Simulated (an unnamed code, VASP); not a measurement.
# One calculation of NbTlO2, two programs

```
Nb Tl O
1.0
     3.71285    0.00039    0.00529
     0.00036    3.71266    0.01288
    -0.00201    0.00828   11.76875
Nb Tl O
2 2 4
Direct
  0.50047 0.50003 0.25000
  0.49967 0.50019 0.75000
  0.00225 0.99999 0.00000
  0.99822 0.99681 0.50004
  0.00028 0.50027 0.29501
  0.99933 0.50077 0.79500
  0.50042 0.00082 0.20499
  0.49935 0.00113 0.70498
```

Change from the starting cell: cell x2, atoms moved at random (sigma 0.05 Å) and cell strained at random (1.5 %), then relaxed without symmetry.

Alike in both runs: functional PBE; k mesh 6 × 6 × 2; occupations gaussian, width 0.2 eV; no spin polarisation.

The unnamed code relaxed the structure, and its values are those at the end. VASP's run is a single point on that final structure, the one shown.

```csv
,VASP,unnamed code
version,VASP 6.6.1,unnamed code
potentials or method,"VASP PAW PBE potentials, release 64 (Nb_sv, Tl_d, O)","scalar-relativistic, plane waves, PAW"
plane-wave cutoff (eV),520,420
valence electrons in the cell,76,76
```

```csv
,VASP,unnamed code,unnamed code less VASP
gap on the k mesh at the Fermi level (eV),none,none,-
pressure (GPa),-0.2,0.0,+0.19
rms of the force components (eV/Å),0.009,0.003,-0.0063
```

A gap of «none» marks a metal or a gap that the smearing closes. The functional is the same, so the differences come from potentials, cutoffs and numerics.

Spin-orbit coupling is off throughout.

Run times:

|  | unnamed code | VASP |
| --- | --- | --- |
| wall time | 218 s | not given |
| run on | 1 thread | 1 core |
| processor | Intel Xeon Platinum 8488C (Sapphire Rapids) | Intel Xeon Platinum 8275CL (Skylake/Cascade Lake) |
| launch command | `dft run input.yaml --threads 1 --pin off --max-ram 2560MiB --backend cpu --events-out ev --progress --plain --runs-dir out` | `mpirun -np 1 vasp_std > vasp.out` |

Each time is that of a single run on a host shared with other jobs, which can slow it. The unnamed code's time covers its whole relaxation, of 13 steps. The unnamed code was a development build.
